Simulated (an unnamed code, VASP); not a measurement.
**Ni in VASP and in the unnamed code**

```
Ni
1.0
    -1.48344    1.48344    1.25866
     1.48344   -1.48344    1.25866
     1.48344    1.48344   -1.25866
Ni
1
Direct
  0.50000 0.50000 0.00000
```

Alike in both runs: functional PBE; k mesh 8 × 8 × 8; occupations gaussian, width 0.1 eV; collinear spin.

The unnamed code relaxed the structure, and its values are those at the end. VASP's run is a single point on that final structure, the one shown.

```csv
,VASP,unnamed code
version,VASP 6.6.1,unnamed code
potentials or method,"VASP PAW PBE potentials, release 64 (Ni_sv_GW)","scalar-relativistic, plane waves, PAW"
plane-wave cutoff (eV),690,420
valence electrons in the cell,18,18
```

|  | VASP | unnamed code | unnamed code less VASP |
| --- | --- | --- | --- |
| gap on the k mesh at the Fermi level (eV) | none | none | - |
| pressure (GPa) | -0.8 | -0.4 | +0.41 |
| net moment per atom (μB) | 0.71 | 0.71 | 0.000 |
| size of the moment on the site where the two differ most (μB) | 0.75 | 0.75 | 0.000 |

Site moments also hang on the region over which each program counts them. A gap of «none» marks a metal or a gap that the smearing closes.

The k mesh is coarse, so the values compare programs but aren't converged.
